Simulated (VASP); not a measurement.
# BN (P6_3mc) in VASP: notebook

The runs below take BN through relaxation of shape and atoms at fixed volume, single point, with LDA.

Program: VASP 6.6.1. These are calculated values, not measurements. Logs are shortened: lines on timing, memory, paths and dates and some standing lists are left out, and cuts for length are marked.

### Step 1. The cell of the first run

The structure is hexagonal, space group P6_3mc (No. 186). The conventional cell has a = 2.596 Å, b = 2.596 Å, c = 4.295 Å, α = 90.00°, β = 90.00°, γ = 120.00°. B (site symmetry 3m) has 4 N at 1.59 to 1.61 Å within 2.1 Å. Within 2.1 Å of N (site symmetry 3m) lie 4 B at 1.59 to 1.61 Å.

### Step 2. Relaxation of shape and atoms at fixed volume, LDA (6.27 Å³/atom)

Input file INCAR:

```
SYSTEM = BN
PREC     = Accurate       ! precision mode
ENCUT    = 600            ! plane-wave cutoff, eV
EDIFF    = 1E-7           ! SCF threshold, eV
ISMEAR   = 0              ! smearing method
SIGMA    = 0.02           ! smearing width, eV
LREAL    = .FALSE.        ! projectors in reciprocal space
LASPH    = .TRUE.         ! aspherical terms in the spheres
NELM     = 120            ! most SCF steps
ALGO     = Normal         ! electronic algorithm
ISIF     = 4              ! what is computed and relaxed
LWAVE    = .FALSE.        ! write WAVECAR
LCHARG   = .FALSE.        ! write CHGCAR
GGA      = CA             ! functional
IBRION   = 2              ! ionic algorithm
NSW      = 50             ! ionic steps
EDIFFG   = -0.01          ! ionic threshold
GGA_COMPAT= .FALSE.      
NELMIN   = 4
```

Input file KPOINTS:

```
Automatic mesh
0
G
  12 12 6
  0 0 0
```

Input file POSCAR:

```
BN
1.0
    2.5964829236      0.0000000000      0.0000000000
   -1.2982414618      2.2486201723      0.0000000000
    0.0000000000      0.0000000000      4.2951036689
B N
2 2
Direct
    0.6666666667      0.3333333333      0.9999425727
    0.3333333333      0.6666666667      0.4999425727
    0.6666666667      0.3333333333      0.6250574273
    0.3333333333      0.6666666667      0.1250574273
```

Potentials or basis: VASP PAW LDA potentials, release 64 (B, N).

Started as:

```bash
$ cat potpaw_LDA.64/B/POTCAR potpaw_LDA.64/N/POTCAR > POTCAR
$ mpirun -np 1 vasp_std > vasp.out
```

OUTCAR:

```text
SYSTEM = BN
   PREC = Accurate
   ENCUT = 600
   EDIFF = 1E-7
   ISMEAR = 0
   LREAL = .FALSE.
   LASPH = .TRUE.
   NELM = 120
   ISIF = 4
   GGA = CA
   IBRION = 2
   NSW = 50
   EDIFFG = -0.01
   NELMIN = 4

 ion  position               nearest neighbor table
   1  0.667  0.333  1.000-   4 1.59   4 1.59   4 1.59   3 1.61
   2  0.333  0.667  0.500-   3 1.59   3 1.59   3 1.59   4 1.61
   3  0.667  0.333  0.625-   2 1.59   2 1.59   2 1.59   1 1.61
   4  0.333  0.667  0.125-   1 1.59   1 1.59   1 1.59   2 1.61

  LATTYP: Found a hexagonal cell.
 ALAT       =     2.5964829236
 C/A-ratio  =     1.6542006226

  Lattice vectors:

 A1 = (   2.5964829236,   0.0000000000,   0.0000000000)
 A2 = (  -1.2982414618,   2.2486201723,   0.0000000000)
 A3 = (   0.0000000000,   0.0000000000,   4.2951036689)

Analysis of symmetry for initial positions (statically):
=====================================================================
 Subroutine PRICEL returns:
 Original cell was already a primitive cell.

 Routine SETGRP: Setting up the symmetry group for a
 hexagonal supercell.

 Subroutine GETGRP returns: Found 12 space group operations
 (whereof  6 operations were pure point group operations)
 out of a pool of 24 trial point group operations.

The static configuration has the point symmetry C_3v.
 The point group associated with its full space group is C_6v.

Analysis of symmetry for dynamics (positions and initial velocities):
=====================================================================
 Subroutine PRICEL returns:
 Original cell was already a primitive cell.

 Routine SETGRP: Setting up the symmetry group for a
 hexagonal supercell.

 Subroutine GETGRP returns: Found 12 space group operations
 (whereof  6 operations were pure point group operations)
 out of a pool of 24 trial point group operations.

The dynamic configuration has the point symmetry C_3v.
 The point group associated with its full space group is C_6v.

 Subroutine INISYM returns: Found 12 space group operations
 (whereof  6 operations are pure point group operations),
 and found     1 'primitive' translations

----------------------------------------------------------------------------------------

                                     Primitive cell

  volume of cell :      25.0770

  direct lattice vectors                    reciprocal lattice vectors
     2.596482924  0.000000000  0.000000000     0.385136367  0.222358585  0.000000000
    -1.298241462  2.248620172  0.000000000     0.000000000  0.444717170  0.000000000
     0.000000000  0.000000000  4.295103669     0.000000000  0.000000000  0.232823251

  length of vectors
     2.596482924  2.596482924  4.295103669     0.444717170  0.444717170  0.232823251

  position of ions in fractional coordinates (direct lattice)
     0.666666667  0.333333333  0.999942573
     0.333333333  0.666666667  0.499942573
     0.666666667  0.333333333  0.625057427
     0.333333333  0.666666667  0.125057427

  ion indices of the primitive-cell ions
   primitive index   ion index
                 1           1
                 2           2
                 3           3
                 4           4

----------------------------------------------------------------------------------------

 KPOINTS: Automatic mesh

Automatic generation of k-mesh.
 Grid dimensions read from file:
 generate k-points for:   12   12    6

 Generating k-lattice:

  Cartesian coordinates                     Fractional coordinates (reciprocal lattice)
     0.032094697  0.018529882  0.000000000     0.083333333 -0.000000000  0.000000000
     0.000000000  0.037059764  0.000000000     0.000000000  0.083333333  0.000000000
     0.000000000  0.000000000  0.038803875     0.000000000  0.000000000  0.166666667

  Length of vectors
     0.037059764  0.037059764  0.038803875

  Shift w.r.t. Gamma in fractional coordinates (k-lattice)
     0.000000000  0.000000000  0.000000000

 Subroutine IBZKPT returns following result:
 ===========================================

 Found     76 irreducible k-points:

 Following reciprocal coordinates:
            Coordinates               Weight
  0.000000  0.000000  0.000000      1.000000
  0.083333  0.000000  0.000000      6.000000
  0.166667  0.000000  0.000000      6.000000
  0.250000  0.000000  0.000000      6.000000
  0.333333  0.000000  0.000000      6.000000
  0.416667  0.000000  0.000000      6.000000
[... 16 lines left out ...]
  0.250000  0.000000  0.166667     12.000000
  0.333333  0.000000  0.166667     12.000000
 [... further k-points ...]
   k-points           NKPTS =     76   k-points in BZ     NKDIM =     76   number of bands    NBANDS=     12
   number of dos      NEDOS =    301   number of ions     NIONS =      4
   total plane-waves  NPLWV =  20736
   dimension x,y,z NGX =    24 NGY =   24 NGZ =   36
   dimension x,y,z NGXF=    48 NGYF=   48 NGZF=   72
   ions per type =               2   2
[... 10 lines left out ...]
   ENCUT  =  600.0 eV  44.10 Ry    6.64 a.u.   5.19  5.19  8.58*2*pi/ulx,y,z
   NELM   =    120;   NELMIN=  4; NELMDL= -5     # of ELM steps
   EDIFF  = 0.1E-06   stopping-criterion for ELM
   LREAL  =      F    real-space projection
   EDIFFG = -.1E-01   stopping-criterion for IOM
   NSW    =     50    number of steps for IOM
   IBRION =      2    ionic relax: 0-MD 1-quasi-New 2-CG
   NFREE  =      1    steps in history (QN), initial steepest desc. (CG)
   ISIF   =      4    stress and relaxation
   ISYM   =      2    0-nonsym 1-usesym 2-fastsym
   POTIM  = 0.5000    time-step for ionic-motion
   TEBEG  =    0.0;   TEEND  =   0.0 temperature during run
   PSTRESS=    0.0 pullay stress
   NELECT =      16.0000    total number of electrons
   NUPDOWN=      -1.0000    fix difference up-down
   EMIN   =  10.00;   EMAX   =-10.00  energy-range for DOS
   EFERMI =   0.00;   METHOD = LEGACY
   ISMEAR =     0;   SIGMA  =   0.02  broadening in eV -4-tet -1-fermi 0-gaus
   EFERMI_NEDOS =   21; number of points for ismear=-14 and -15
   IALGO  =     38    algorithm
   IMIX   =      4    mixing-type and parameters
     AMIX     =   0.40;   BMIX     =  1.00
     AMIX_MAG =   1.60;   BMIX_MAG =  1.00
  volume/ion in A,a.u.               =       6.27        42.31
  Fermi-wavevector in a.u.,A,eV,Ry     =   1.409364  2.663311 27.025335  1.986306
  Thomas-Fermi vector in A             =   2.531427
   LORBIT       =      0    0 simple, 1 ext, 2 COOP (PROOUT), +10 PAW based schemes
   GGA     = CA    functional components
   LHFCALC =     F    Hartree Fock is set to
   AEXX    =    0.0000 exact exchange contribution
   IVDW    =     0    specifies the selected vdW correction
   LEPSILON=     F    determine dielectric tensor
   LRPA    =     F    only Hartree local field effects (RPA)
 conjugate gradient relaxation of ions
 non-spin polarized calculation
 Gauss-broadening in eV      SIGMA  =   0.02
  energy-cutoff  :      600.00
  volume of cell :       25.08
 maximum number of plane-waves:       852
 NGX is ok and might be reduce to    24

--------------------------------------- Ionic step        1  -------------------------------------------

 number of electron      16.0000000 magnetization

 Free energy of the ion-electron system (eV)
  ---------------------------------------------------
  ext. energy  EPLUGINS =         0.00000000
  ---------------------------------------------------
  free energy    TOTEN  =       -38.57132258 eV

  energy without entropy =      -38.57132258  energy(sigma->0) =      -38.57132258

------------------------ aborting loop because EDIFF is reached ----------------------------------------

  FORCE on cell =-STRESS in cart. coord.  units (eV):
  Direction    XX          YY          ZZ          XY          YZ          ZX
  --------------------------------------------------------------------------------------
  -------------------------------------------------------------------------------------
  Total       -4.5254496     -4.5254496     -4.5436331      0.0000000     -0.0000000      0.0000000
  in kB     -289.1326219   -289.1326219   -290.2943715      0.0000000     -0.0000000      0.0000000
  external PRESSURE =    -289.5198718 kB  Pullay stress =       0.0000000 kB
[... 61 lines left out ...]
  energy  without entropy=      -38.5713244396  energy(sigma->0) =      -38.57132444

--------------------------------------- Ionic step        3  -------------------------------------------

 number of electron      16.0000000 magnetization

 Free energy of the ion-electron system (eV)
  ---------------------------------------------------
  ext. energy  EPLUGINS =         0.00000000
  ---------------------------------------------------
  free energy    TOTEN  =       -38.57133934 eV

  energy without entropy =      -38.57133934  energy(sigma->0) =      -38.57133934

 E-fermi :   6.9840     XC(G=0): -12.8124

 val. band max:        6.7943575090   @ k =   0.0000   0.0000   0.0000
 cond. band min:      11.8689345668   @ k =   0.3333   0.3333   0.0000
 fundamental gap:      5.0745770578
 Fermi energy:         6.9839916709

 k-point     1 :       0.0000    0.0000    0.0000
  band No.  band energies     occupation
      1     -12.7682      2.00000
      2      -8.8227      2.00000
      3      -3.5837      2.00000
      4       4.7926      2.00000
      5       4.7926      2.00000
      6       6.5740      2.00000
      7       6.7944      2.00000
      8       6.7944      2.00000
      9      14.8064      0.00000
     10      14.8064      0.00000
     11      14.9324      0.00000
     12      15.6859      0.00000
[... 331 lines left out ...]
 k-point    24 :       0.3333    0.0000    0.1667
  band No.  band energies     occupation
      1     -10.4349      2.00000
      2      -7.8262      2.00000
      3      -1.5891      2.00000
      4      -0.2013      2.00000
      5       1.0928      2.00000
      6       2.7394      2.00000
      7       4.4664      2.00000
      8       4.9918      2.00000
      9      13.3285      0.00000
     10      14.7534      0.00000
     11      17.2355      0.00000
     12      17.2480      0.00000

 [... further k-points ...]
[... 5 lines left out ...]
  --------------------------------------------------------------------------------------
  -------------------------------------------------------------------------------------
  Total       -4.5310375     -4.5310375     -4.5280933      0.0000000      0.0000000      0.0000000
  in kB     -289.4896300   -289.4896300   -289.3015240      0.0000000      0.0000000      0.0000000
  external PRESSURE =    -289.4269280 kB  Pullay stress =       0.0000000 kB
[... 19 lines left out ...]
  FREE ENERGIE OF THE ION-ELECTRON SYSTEM (eV)
  ---------------------------------------------------
  free  energy   TOTEN  =       -38.5713393446 eV

  energy  without entropy=      -38.5713393446  energy(sigma->0) =      -38.57133934

 reached required accuracy - stopping structural energy minimisation
```

Wall time 35 s (1 thread of Intel Xeon (Emerald Rapids), shared host); peak memory 0.15 GiB.

Results:

```
Free energy               : -38.5713 eV
Energy gained by relaxing : 0.0 meV/atom
Ionic steps               : 3
Pressure after relaxing   : -28.9 GPa
Band gap on the k mesh    : 5.07 eV (least direct gap 7.88 eV)
```

Final structure:
```yaml
crystal:
  lattice:
    - [2.59658, 0.00000, 0.00000]
    - [-1.29829, 2.24870, 0.00000]
    - [0.00000, 0.00000, 4.29478]
  atoms:
    - { symbol: B, position: [0.66667, 0.33333, 0.00005] }
    - { symbol: B, position: [0.33333, 0.66667, 0.50005] }
    - { symbol: N, position: [0.66667, 0.33333, 0.62495] }
    - { symbol: N, position: [0.33333, 0.66667, 0.12495] }
```

Levels at points of the mesh, in eV from the valence-band top:
```csv
k point,band 4,band 5,band 6,band 7,band 8,band 9,band 10,band 11,band 12
"(0.00, 0.00, 0.00)",-2.00,-2.00,-0.22,0.00,0.00,8.01,8.01,8.14,8.89
"(0.50, 0.00, 0.00)",-7.43,-6.55,-4.71,-4.15,-2.00,6.40,7.64,10.19,10.85
"(0.00, 0.00, 0.50)",-5.43,-1.11,-1.11,-1.11,-1.11,8.92,8.92,9.49,9.49
"(0.50, 0.00, 0.50)",-9.54,-3.56,-3.56,-3.36,-3.36,6.27,6.27,9.56,9.56
```

A k mesh can miss the band edges.

### Step 3. Single point, LDA (6.27 Å³/atom)

Input file INCAR:

```
PREC = Accurate
ENCUT = 600
EDIFF = 1E-6
ISMEAR = 0
SIGMA = 0.02
LREAL = F
LASPH = T
NELM = 120
ALGO = Normal
ISIF = 2
LWAVE = F
LCHARG = F
NBANDS = 16
GGA_COMPAT = F
```

Input file KPOINTS:

```
regular mesh
0
Gamma
  12 12 6
```

Input file POSCAR:

```
BN
1.0
    2.5965035987      0.0000000000      0.0000000000
   -1.2982517994      2.2486380775      0.0000000000
    0.0000000000      0.0000000000      4.2950352681
B N
2 2
Direct
    0.6666666667      0.3333333333      1.0000693860
    0.3333333333      0.6666666667      0.5000693860
    0.6666666667      0.3333333333      0.6249306140
    0.3333333333      0.6666666667      0.1249306140
```

Potentials or basis: VASP PAW LDA potentials, release 64 (B, N).

Started as:

```bash
$ cat potpaw_LDA.64/B/POTCAR potpaw_LDA.64/N/POTCAR > POTCAR
$ mpirun -np 1 vasp_std > vasp.out
```

Run time: 12 s. Hardware: 1 thread of Intel Xeon 8481C, shared host; peak memory 0.15 GiB.

It converged, with:

| Property | Result |
| --- | --- |
| Free energy | -38.5713 eV |
| Pressure | -28.9 GPa |
| Largest force | 0.004 eV/Å |
| Band gap on the k mesh | 5.08 eV (least direct gap 7.88 eV) |

Forces on the atoms (eV/Å):
```
B    0.000  0.000 -0.004
B    0.000  0.000 -0.004
N    0.000  0.000  0.004
N    0.000  0.000  0.004
```

Levels at points of the mesh, in eV from the valence-band top:
```tsv
k point	band 4	band 5	band 6	band 7	band 8	band 9	band 10	band 11	band 12	band 13
(0.00, 0.00, 0.00)	-2.00	-2.00	-0.22	0.00	0.00	8.01	8.01	8.13	8.89	9.96
(0.50, 0.00, 0.00)	-7.43	-6.55	-4.71	-4.14	-2.00	6.40	7.64	10.20	10.85	12.17
(0.00, 0.00, 0.50)	-5.43	-1.11	-1.11	-1.11	-1.11	8.92	8.92	9.49	9.49	9.49
(0.50, 0.00, 0.50)	-9.53	-3.56	-3.56	-3.36	-3.36	6.27	6.27	9.56	9.56	13.57
```

Caveat: the cell stands under tension.

### Step 4. Relaxation of shape and atoms at fixed volume, LDA (5.41 Å³/atom)

This run uses another cell than the first one, of 5.41 Å³/atom.

Input file INCAR:

```
SYSTEM = BN
PREC     = Accurate       ! precision mode
ENCUT    = 600            ! plane-wave cutoff, eV
EDIFF    = 1E-7           ! SCF threshold, eV
ISMEAR   = 0              ! smearing method
SIGMA    = 0.02           ! smearing width, eV
LREAL    = .FALSE.        ! projectors in reciprocal space
LASPH    = .TRUE.         ! aspherical terms in the spheres
NELM     = 120            ! most SCF steps
ALGO     = Normal         ! electronic algorithm
ISIF     = 4              ! what is computed and relaxed
LWAVE    = .FALSE.        ! write WAVECAR
LCHARG   = .FALSE.        ! write CHGCAR
IBRION   = 2              ! ionic algorithm
NSW      = 50             ! ionic steps
EDIFFG   = -0.01          ! ionic threshold
GGA_COMPAT= .FALSE.      
NELMIN   = 4
```

Input file KPOINTS:

```
Automatic mesh
0
G
  12 12 6
  0 0 0
```

Input file POSCAR:

```
BN
1.0
    2.4709938091      0.0000000000      0.0000000000
   -1.2354969045      2.1399434113      0.0000000000
    0.0000000000      0.0000000000      4.0898052970
B N
2 2
Direct
    0.6666666667      0.3333333333      0.9995862250
    0.3333333333      0.6666666667      0.4995862250
    0.6666666667      0.3333333333      0.6254137750
    0.3333333333      0.6666666667      0.1254137750
```

Started as:

```bash
$ cat potpaw_LDA.64/B/POTCAR potpaw_LDA.64/N/POTCAR > POTCAR
$ mpirun -np 1 vasp_std > vasp.out
```

Run time: 28 s. Hardware: 1 thread of Intel Xeon 8481C, shared host; peak memory 0.14 GiB.

It converged, with:

```yaml
Free_energy: -38.6324 eV
Energy_gained_by_relaxing: 0.0 meV/atom
Ionic_steps: 3
Pressure_after_relaxing: 29.1 GPa
Band_gap_on_the_k_mesh: 4.75 eV (least direct gap 8.55 eV)
```

Stress tensor (GPa, compression positive):
```
29.02  0.00  0.00
 0.00 29.02  0.00
 0.00  0.00 29.23
```

Final structure:
```
B N
1.0
     2.47086    0.00000    0.00000
    -1.23543    2.13983    0.00000
     0.00000    0.00000    4.09025
B N
2 2
Cartesian
  1.2354 0.7133 4.0880
  0.0000 1.4266 2.0429
  1.2354 0.7133 2.5586
  0.0000 1.4266 0.5135
```

Levels at points of the mesh, in eV from the valence-band top:
```tsv
k point	band 4	band 5	band 6	band 7	band 8	band 9	band 10	band 11	band 12
(0.00, 0.00, 0.00)	-2.33	-2.33	-0.36	0.00	0.00	8.58	8.58	8.95	10.73
(0.50, 0.00, 0.00)	-8.33	-7.44	-5.48	-4.96	-2.31	6.93	8.05	10.89	12.14
(0.00, 0.00, 0.50)	-6.12	-1.30	-1.30	-1.30	-1.30	10.26	10.26	10.27	10.27
(0.50, 0.00, 0.50)	-10.80	-4.15	-4.15	-3.91	-3.91	6.79	6.79	10.56	10.56
```

A k mesh can miss the band edges.

### Step 5. Relaxation of shape and atoms at fixed volume, LDA (5.58 Å³/atom)

This run uses another cell than the first one, of 5.58 Å³/atom.

INCAR is that of step 4.

Input file KPOINTS:

```
regular mesh
0
G
  12 12 6
  0 0 0
```

Input file POSCAR:

```
BN
1.0
    2.4971909876      0.0000000000      0.0000000000
   -1.2485954938      2.1626308334      0.0000000000
    0.0000000000      0.0000000000      4.1322473571
B N
2 2
Direct
    0.6666666667      0.3333333333      0.9997116889
    0.3333333333      0.6666666667      0.4997116889
    0.6666666667      0.3333333333      0.6252883111
    0.3333333333      0.6666666667      0.1252883111
```

Started as:

```bash
$ cat potpaw_LDA.64/B/POTCAR potpaw_LDA.64/N/POTCAR > POTCAR
$ mpirun -np 1 vasp_std > vasp.out
```

Wall time 26 s (1 thread of Intel Xeon 8481C, shared host); peak memory 0.14 GiB.

It converged, with:

```yaml
Free_energy: -38.7267 eV
Energy_gained_by_relaxing: 0.0 meV/atom
Ionic_steps: 3
Pressure_after_relaxing: 14.0 GPa
Band_gap_on_the_k_mesh: 4.83 eV (least direct gap 8.41 eV)
```

Stress tensor (GPa, compression positive):
```
14.00  0.00  0.00
 0.00 14.00  0.00
 0.00  0.00 14.13
```

Final structure:
```xyz
4
Lattice="2.4971 0.0000 0.0000 -1.2486 2.1626 0.0000 0.0000 0.0000 4.1325" Properties=species:S:1:pos:R:3 pbc="T T T"
B     1.2486    0.7209    4.1307
B     0.0000    1.4417    2.0645
N     1.2486    0.7209    2.5846
N     0.0000    1.4417    0.5183
```

Levels at points of the mesh, in eV from the valence-band top:
```
           k point  band 4  band 5  band 6  band 7  band 8  band 9  band 10  band 11  band 12
(0.00, 0.00, 0.00)   -2.26   -2.26   -0.33    0.00    0.00    8.46     8.46     8.79    10.32
(0.50, 0.00, 0.00)   -8.13   -7.24   -5.30   -4.77   -2.24    6.82     7.96    10.74    11.90
(0.00, 0.00, 0.50)   -5.96   -1.26   -1.26   -1.26   -1.26    9.98     9.98    10.10    10.10
(0.50, 0.00, 0.50)  -10.52   -4.02   -4.02   -3.79   -3.79    6.69     6.69    10.35    10.35
```

### Step 6. Overview

```csv
task,cell,gap on the mesh (eV),pressure (GPa)
relaxation of shape and atoms at fixed volume,"relaxed from a = 2.596, b = 2.596, c = 4.295 Å, angles 90.0, 90.0, 120.0°, 4 atoms, atomic positions A",5.07,-28.9
single point,"a = 2.597, b = 2.597, c = 4.295 Å, angles 90.0, 90.0, 120.0°, 4 atoms, atomic positions B",5.08,-28.9
relaxation of shape and atoms at fixed volume,"relaxed from a = 2.471, b = 2.471, c = 4.090 Å, angles 90.0, 90.0, 120.0°, 4 atoms, atomic positions C",4.75,29.1
relaxation of shape and atoms at fixed volume,"relaxed from a = 2.497, b = 2.497, c = 4.132 Å, angles 90.0, 90.0, 120.0°, 4 atoms, atomic positions D",4.83,14.0
```

Alike in all rows: level LDA; potentials or basis VASP PAW LDA potentials, release 64 (B, N); no spin polarisation; k mesh 12 × 12 × 6; cutoff (eV) 600; smearing gaussian 0.02 eV.

Caveats: the cell stands under tension (at least some runs).

Absolute energies hang on the potentials; compare differences alone.
